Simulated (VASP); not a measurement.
# CsHS (P1) in VASP: further runs, part 2 of 2

VASP 6.6.1. The steps go on from the part before.

## Step 4: Single point, PBE+D3(BJ)

Input file INCAR:

```
SYSTEM = CsHS
ALGO = Normal
EDIFF = 1E-7
ENCUT = 520
GGA = PE
ISIF = 2
ISMEAR = -1
IVDW = 12
LASPH = .TRUE.
LCHARG = .TRUE.
LELF = .TRUE.
LREAL = Auto
LVHAR = .TRUE.
LWAVE = .FALSE.
NBANDS = 82
NELM = 80
PREC = Accurate
SIGMA = 0.05
```

Input file KPOINTS:

```
k-points
0
G
  1 1 1
  0 0 0
```

Input file POSCAR:

```
CsHS
1.0
    8.3099230000      0.0000000000      0.0000000000
    0.0000000000      8.3099230000      0.0000000000
    0.0000000000      0.0000000000      9.1628880000
Cs H S
8 8 8
Direct
    0.3977413509     -0.0044886096      0.3314457189
   -0.0996760138      0.0809875134      0.2181517443
    0.0374251362     -0.0142720937      0.7707395310
    0.0253431951      0.5038915523      0.1957024903
    0.0414805288      0.5194632971      0.7729113354
    0.5507752599      0.4996676865      0.7295189028
    0.5330614977      0.5035907072      0.1942509829
    0.5043849383     -0.0240435441      0.8205491544
    0.2801831016      0.3502198516     -0.0120486030
    0.1553564335      0.8689009513      0.4880011630
    0.2317470330      0.8572522272     -0.0143950248
    0.1496042743      0.3541789737      0.5002898649
    0.8282868566      0.7674439342      0.4363798837
    0.7698627292      0.0819863192     -0.0253304417
    0.9361458584      0.2362717440      0.5049172270
    0.7378528056      0.7357950248      0.1290204573
    0.7168417806      0.2337326110     -0.0243373050
    0.1916985272      0.1934313952      0.0341486221
    0.2748160242      0.2662960896      0.5527842313
    0.8184191358      0.3431319400      0.4984236411
    0.1979440724      0.7092003139      0.4729513228
    0.6966731220      0.8234251990      0.5238632187
    0.8033167094      0.7698145939      0.0096803541
    0.2925658878      0.7211378493      0.0156391740
```

On the command line:

```console
$ cat potpaw_PBE.64/Cs_sv/POTCAR potpaw_PBE.64/H/POTCAR potpaw_PBE.64/S/POTCAR > POTCAR
$ mpirun -np 1 vasp_gam > vasp.out
```

Wall time 92 s (1 thread of Intel Xeon Platinum 8259CL at 2.50GHz (Skylake/Cascade Lake), shared host); peak memory 0.56 GiB.

The run converged. Its results:

- Free energy: -85.0108 eV
- Pressure: 2.7 GPa
- Largest force: 3.578 eV/Å
- Dispersion energy per atom: -0.164 eV

Forces in eV/Å, atoms in the order of the input:
```
Cs   0.546  0.077 -0.623
Cs   0.376 -0.742  1.702
Cs  -0.428  0.049 -0.733
Cs  -0.178  0.202  0.446
Cs  -0.262 -0.217 -0.193
Cs  -0.096  0.134 -0.210
Cs  -0.043 -0.347  0.692
Cs  -0.214 -0.075 -0.610
H   -1.342 -2.642  0.734
H   -0.021 -0.897 -0.124
H   -0.926  1.934 -0.237
H    0.238 -0.137  0.136
H   -1.208  0.477  1.115
H   -0.107 -0.228 -0.270
H    0.365 -0.460  0.114
H   -1.147 -0.321  2.495
S   -0.312  1.052 -0.537
S    2.093  2.774 -0.849
S   -0.204  0.162  0.204
S   -0.457  0.502 -0.243
S   -0.336  0.667  0.401
S    1.445 -0.525 -1.007
S    1.124  0.478 -2.674
S    1.094 -1.917  0.271
```

Stress tensor (GPa, compression positive):
```
 3.52 -0.21  0.25
-0.21  2.27 -0.24
 0.25 -0.24  2.35
```

Levels at points of the mesh, in eV from the Fermi level:
```tsv
k point	band 60	band 61	band 62	band 63	band 64	band 65	band 66	band 67	band 68	band 69
(0.00, 0.00, 0.00)	-1.74	-1.63	-1.59	-1.43	-1.12	1.11	1.97	2.13	2.36	2.58
```

Caveat: the k points lie up to 0.76 Å⁻¹ apart; the atoms stand as in a frame of molecular dynamics; spin-orbit coupling is left out, which moves the levels of the heavy elements; forces of over 1 eV/Å act on the atoms, so gaps and moduli don't describe the material at rest.

## Step 5: Single point, PBE+D3(BJ)

Input file INCAR:

```
PREC     = Accurate       # precision mode
ENCUT    = 520            # plane-wave cutoff, eV
EDIFF    = 1E-6           # SCF threshold, eV
ISMEAR   = -1             # smearing method
SIGMA    = 0.05           # smearing width, eV
LREAL    = Auto         
LASPH    = True           # aspherical terms in the spheres
NELM     = 100            # most SCF steps
ALGO     = Normal         # electronic algorithm
ISIF     = 2              # what is computed and relaxed
LWAVE    = False          # write WAVECAR
LCHARG   = False          # write CHGCAR
GGA      = PE             # functional
IVDW     = 12             # dispersion correction
NBANDS   = 82             # bands
```

Input file KPOINTS:

```
regular mesh
0
Gamma
  1 1 1
```

Input file POSCAR:

```
CsHS
1.0
    8.3099230000      0.0000000000      0.0000000000
    0.0000000000      8.3099230000      0.0000000000
    0.0000000000      0.0000000000      9.1628880000
Cs H S
8 8 8
Direct
    0.4030482593      0.0107341548      0.3151408159
   -0.1003739746      0.0716733476      0.2629302028
    0.0504457141     -0.0267872518      0.7792521310
    0.0211193293      0.4983199002      0.1872008039
    0.0280267338      0.4856242350      0.7922502163
    0.5398124628      0.4860574520      0.7036864360
    0.5156365468      0.5312804944      0.2058630423
    0.4922428282     -0.0010830425      0.8057503268
    0.1129011665      0.2349720930     -0.0038961515
    0.4058401022      0.6832313609      0.4261756774
    0.1551999940      0.7786955427     -0.0893822996
    0.2287867168      0.2070416296      0.6378774902
    0.7872515786      0.6771302213      0.4741954720
    0.8013190977      0.0697359049     -0.0769408073
    0.6475029913      0.2741661987      0.4417930242
    0.7066010118      0.8761814038      0.0899716334
    0.7666015678      0.2463921748     -0.0744088545
    0.2609169784      0.2064760408      0.0488055731
    0.3009414167      0.2997982051      0.5271482092
    0.7778531763      0.3479574961      0.4849890122
    0.2498458770      0.7172148286      0.4561989626
    0.7360718024      0.8158077999      0.5408120235
    0.8473002698      0.7800192613      0.0412424554
    0.3001110841      0.7251451066      0.0032849905
```

Potentials or basis: VASP PAW PBE potentials, release 64 (Cs_sv, H, S).

On the command line:

```console
$ cat potpaw_PBE.64/Cs_sv/POTCAR potpaw_PBE.64/H/POTCAR potpaw_PBE.64/S/POTCAR > POTCAR
$ mpirun -np 1 vasp_gam > vasp.out
```

OUTCAR:

```text
PREC = Accurate
   ENCUT = 520
   EDIFF = 1E-6
   ISMEAR = -1
   LREAL = Auto
   LASPH = True
   NELM = 100
   ISIF = 2
   GGA = PE
   IVDW = 12
 IVDW          = 12

 ion  position               nearest neighbor table
   1  0.403  0.011  0.315-
   2  0.900  0.072  0.263-
   3  0.050  0.973  0.779-
   4  0.021  0.498  0.187-
   5  0.028  0.486  0.792-
   6  0.540  0.486  0.704-
   7  0.516  0.531  0.206-
   8  0.492  0.999  0.806-
   9  0.113  0.235  0.996-  18 1.34
  10  0.406  0.683  0.426-  21 1.35
  11  0.155  0.779  0.911-  24 1.54
  12  0.229  0.207  0.638-  19 1.41
  13  0.787  0.677  0.474-  22 1.37
  14  0.801  0.070  0.923-  17 1.50
[... 8 lines left out ...]
  23  0.847  0.780  0.041-  16 1.48
  24  0.300  0.725  0.003-  11 1.54

  LATTYP: Found a simple tetragonal cell.
 ALAT       =     8.3099230000
 C/A-ratio  =     1.1026441521

  Lattice vectors:

 A1 = (   8.3099230000,   0.0000000000,   0.0000000000)
 A2 = (   0.0000000000,   8.3099230000,   0.0000000000)
 A3 = (   0.0000000000,   0.0000000000,   9.1628880000)

Analysis of symmetry for initial positions (statically):
=====================================================================
 Subroutine PRICEL returns:
 Original cell was already a primitive cell.

 Routine SETGRP: Setting up the symmetry group for a
 simple tetragonal supercell.

 Subroutine GETGRP returns: Found  1 space group operations
 (whereof  1 operations were pure point group operations)
 out of a pool of 16 trial point group operations.

The static configuration has the point symmetry C_1 .

Analysis of symmetry for dynamics (positions and initial velocities):
=====================================================================
 Subroutine PRICEL returns:
 Original cell was already a primitive cell.

 Routine SETGRP: Setting up the symmetry group for a
 simple tetragonal supercell.

 Subroutine GETGRP returns: Found  1 space group operations
 (whereof  1 operations were pure point group operations)
 out of a pool of 16 trial point group operations.

The dynamic configuration has the point symmetry C_1 .

 Subroutine INISYM returns: Found  1 space group operations
 (whereof  1 operations are pure point group operations),
 and found     1 'primitive' translations

----------------------------------------------------------------------------------------

                                     Primitive cell

  volume of cell :     632.7416

  direct lattice vectors                    reciprocal lattice vectors
     8.309923000  0.000000000  0.000000000     0.120338058  0.000000000  0.000000000
     0.000000000  8.309923000  0.000000000     0.000000000  0.120338058  0.000000000
     0.000000000  0.000000000  9.162888000     0.000000000  0.000000000  0.109135897

  length of vectors
     8.309923000  8.309923000  9.162888000     0.120338058  0.120338058  0.109135897

  position of ions in fractional coordinates (direct lattice)
     0.403048259  0.010734155  0.315140816
     0.899626025  0.071673348  0.262930203
     0.050445714  0.973212748  0.779252131
     0.021119329  0.498319900  0.187200804
     0.028026734  0.485624235  0.792250216
     0.539812463  0.486057452  0.703686436
[... 16 lines left out ...]
     0.847300270  0.780019261  0.041242455
     0.300111084  0.725145107  0.003284990

  ion indices of the primitive-cell ions
   primitive index   ion index
                 1           1
                 2           2
                 3           3
                 4           4
                 5           5
                 6           6
[... 16 lines left out ...]
                23          23
                24          24

----------------------------------------------------------------------------------------

 KPOINTS: regular mesh

Automatic generation of k-mesh.
 Grid dimensions read from file:
 generate k-points for:    1    1    1

 Generating k-lattice:

  Cartesian coordinates                     Fractional coordinates (reciprocal lattice)
     0.120338058  0.000000000  0.000000000     1.000000000  0.000000000  0.000000000
     0.000000000  0.120338058  0.000000000     0.000000000  1.000000000  0.000000000
     0.000000000  0.000000000  0.109135897     0.000000000  0.000000000  1.000000000

  Length of vectors
     0.120338058  0.120338058  0.109135897

  Shift w.r.t. Gamma in fractional coordinates (k-lattice)
     0.000000000  0.000000000  0.000000000

 Subroutine IBZKPT returns following result:
 ===========================================

 Found      1 irreducible k-points:

 Following reciprocal coordinates:
            Coordinates               Weight
  0.000000  0.000000  0.000000      1.000000
   k-points           NKPTS =      1   k-points in BZ     NKDIM =      1   number of bands    NBANDS=     82
   number of dos      NEDOS =    301   number of ions     NIONS =     24
   total plane-waves  NPLWV = 286720
   dimension x,y,z NGX =    64 NGY =   64 NGZ =   70
   dimension x,y,z NGXF=   128 NGYF=  128 NGZF=  140
   ions per type =               8   8   8
   NGX,Y,Z   is equivalent  to a cutoff of  12.80, 12.80, 12.70 a.u.
   NGXF,Y,Z  is equivalent  to a cutoff of  25.61, 25.61, 25.40 a.u.
 SYSTEM =  unknown system
   PREC   = accura    normal or accurate (medium, high low for compatibility)
   ISTART =      0    job   : 0-new  1-cont  2-samecut
   ICHARG =      2    charge: 1-file 2-atom 10-const
   ISPIN  =      1    spin polarized calculation?
   LNONCOLLINEAR =      F non collinear calculations
   LSORBIT =      F    spin-orbit coupling
   LASPH  =      T    aspherical Exc in radial PAW
   ENCUT  =  520.0 eV  38.22 Ry    6.18 a.u.  15.45 15.45 17.04*2*pi/ulx,y,z
   NELM   =    100;   NELMIN=  2; NELMDL= -5     # of ELM steps
   EDIFF  = 0.1E-05   stopping-criterion for ELM
   LREAL  =      T    real-space projection
   EDIFFG = 0.1E-04   stopping-criterion for IOM
   NSW    =      0    number of steps for IOM
   IBRION =     -1    ionic relax: 0-MD 1-quasi-New 2-CG
   NFREE  =      0    steps in history (QN), initial steepest desc. (CG)
   ISIF   =      2    stress and relaxation
   ISYM   =      2    0-nonsym 1-usesym 2-fastsym
   POTIM  = 0.5000    time-step for ionic-motion
   TEBEG  =    0.0;   TEEND  =   0.0 temperature during run
   PSTRESS=    0.0 pullay stress
   NELECT =     128.0000    total number of electrons
   NUPDOWN=      -1.0000    fix difference up-down
   EMIN   =  10.00;   EMAX   =-10.00  energy-range for DOS
   EFERMI =   0.00;   METHOD = LEGACY
   ISMEAR =    -1;   SIGMA  =   0.05  broadening in eV -4-tet -1-fermi 0-gaus
   EFERMI_NEDOS =   21; number of points for ismear=-14 and -15
   IALGO  =     38    algorithm
   IMIX   =      4    mixing-type and parameters
     AMIX     =   0.40;   BMIX     =  1.00
     AMIX_MAG =   1.60;   BMIX_MAG =  1.00
  volume/ion in A,a.u.               =      26.36       177.91
  Fermi-wavevector in a.u.,A,eV,Ry     =   0.961028  1.816080 12.565998  0.923575
  Thomas-Fermi vector in A             =   2.090364
   LORBIT       =      0    0 simple, 1 ext, 2 COOP (PROOUT), +10 PAW based schemes
   GGA     = PE    functional components
   LHFCALC =     F    Hartree Fock is set to
   AEXX    =    0.0000 exact exchange contribution
   IVDW    =    12    specifies the selected vdW correction
   LEPSILON=     F    determine dielectric tensor
   LRPA    =     F    only Hartree local field effects (RPA)
 non-spin polarized calculation
  energy-cutoff  :      520.00
  volume of cell :      632.74
 maximum number of plane-waves:      8528
 NGX is ok and might be reduce to    64
   NGX = 31   NGY = 31   NGZ = 35

 number of electron     127.9999994 magnetization

 Free energy of the ion-electron system (eV)
  ---------------------------------------------------
  ext. energy  EPLUGINS =         0.00000000
  ---------------------------------------------------
  free energy    TOTEN  =       -80.02451806 eV

  energy without entropy =      -80.02451805  energy(sigma->0) =      -80.02451806

 E-fermi :   2.1630     XC(G=0):  -7.9737

 val. band max:        1.1339924385   @ k =   0.0000   0.0000   0.0000
 cond. band min:       3.1931241588   @ k =   0.0000   0.0000   0.0000
 fundamental gap:      2.0591317203
 Fermi energy:         2.1629970843

 k-point     1 :       0.0000    0.0000    0.0000
  band No.  band energies     occupation
      1     -20.4069      2.00000
      2     -20.2379      2.00000
      3     -20.1939      2.00000
      4     -19.8577      2.00000
      5     -19.7907      2.00000
      6     -19.6910      2.00000
[... 68 lines left out ...]
     75       5.6556      0.00000
     76       5.6725      0.00000
 [bands above 76 left out]

------------------------ aborting loop because EDIFF is reached ----------------------------------------

 Edisp (eV)   -3.93411

 E8    (eV) :    -1.8820

  FORCE on cell =-STRESS in cart. coord.  units (eV):
  Direction    XX          YY          ZZ          XY          YZ          ZX
  --------------------------------------------------------------------------------------
  -------------------------------------------------------------------------------------
  Total       7.29372    12.21019     6.31881     2.91141    -0.27337    -0.58724
  in kB      18.46858    30.91766    15.99999     7.37203    -0.69220    -1.48696
  external pressure =       21.80 kB  Pullay stress =        0.00 kB

 VOLUME and BASIS-vectors are now :
 -----------------------------------------------------------------------------
  energy-cutoff  :      520.00
  volume of cell :      632.74
      direct lattice vectors                 reciprocal lattice vectors
     8.309923000  0.000000000  0.000000000     0.120338058  0.000000000  0.000000000
     0.000000000  8.309923000  0.000000000     0.000000000  0.120338058  0.000000000
     0.000000000  0.000000000  9.162888000     0.000000000  0.000000000  0.109135897

 POSITION                                       TOTAL-FORCE (eV/Angst)
 -----------------------------------------------------------------------------------
      3.34930      0.08920      2.88760         0.617456      0.064842     -0.238211
      7.47582      0.59560      2.40920         0.524592     -0.122368      0.453797
      0.41920      8.08732      7.14020        -0.509607      0.683589     -1.257983
      0.17550      4.14100      1.71530         0.286442     -0.163281      1.103336
      0.23290      4.03550      7.25930         0.263695      0.286782     -1.028024
      4.48580      4.03910      6.44780        -0.076245      1.037761      1.118281
[... 16 lines left out ...]
      7.04100      6.48190      0.37790        -2.489590      1.530811      0.388635
      2.49390      6.02590      0.03010        -2.404047      0.704383     -1.999035
 -----------------------------------------------------------------------------------
    total drift:                               -0.000751      0.002321     -0.005358

  FREE ENERGIE OF THE ION-ELECTRON SYSTEM (eV)
  ---------------------------------------------------
  free  energy   TOTEN  =       -83.9586240110 eV

  energy  without entropy=      -83.9586240060  energy(sigma->0) =      -83.95862401
```

Wall time 80 s (1 thread of Intel Xeon Platinum 8259CL at 2.50GHz (Skylake/Cascade Lake), shared host); peak memory 0.56 GiB.

Results:

| Property | Result |
| --- | --- |
| Free energy | -83.9586 eV |
| Pressure | 2.2 GPa |
| Largest force | 3.901 eV/Å |
| Dispersion energy per atom | -0.164 eV |

Forces in eV/Å, atoms in the order of the input:
```
Cs   0.617  0.065 -0.238
Cs   0.525 -0.122  0.454
Cs  -0.510  0.684 -1.258
Cs   0.286 -0.163  1.103
Cs   0.264  0.287 -1.028
Cs  -0.076  1.038  1.118
Cs   0.474 -0.521 -0.117
Cs   0.177 -0.146 -0.492
H   -0.187 -0.049 -0.008
H   -0.340  0.244  0.548
H    2.777 -1.462  2.316
H    0.629  0.653 -1.011
H   -0.165  0.435  0.341
H   -0.615  2.347  0.380
H   -0.969 -0.560 -0.153
H    1.693 -1.439 -0.925
S    0.547 -2.470  0.314
S   -0.129  0.223 -0.265
S   -1.469 -1.259  0.874
S    1.467  0.567 -0.387
S   -0.358 -0.373  0.235
S    0.255 -0.211 -0.190
S   -2.490  1.531  0.389
S   -2.404  0.704 -1.999
```

Caveat: the k points lie up to 0.76 Å⁻¹ apart; the atoms stand as in a frame of molecular dynamics; spin-orbit coupling is left out, which moves the levels of the heavy elements; forces of over 1 eV/Å act on the atoms, so gaps and moduli don't describe the material at rest.

## Step 6: Overview

```csv
cell,pressure (GPa),largest force (eV/Å)
"as given, atomic positions A",2.4,2.25
"as given, atomic positions B",2.7,2.69
"as given, atomic positions C",2.7,3.58
"as given, atomic positions D",2.2,3.90
```

Alike in all rows: task single point; level PBE+D3(BJ); potentials or basis VASP PAW PBE potentials, release 64 (Cs_sv, H, S); no spin polarisation; k mesh 1 × 1 × 1; cutoff (eV) 520; smearing fermi-dirac 0.05 eV.

Caveats: all runs use coarse meshes; spin-orbit coupling is left out, which moves the levels of the heavy elements; forces of over 1 eV/Å act on the atoms, so gaps and moduli don't describe the material at rest; the atoms stand as in a frame of molecular dynamics (at least some runs).

Absolute energies hang on the potentials; compare differences alone.
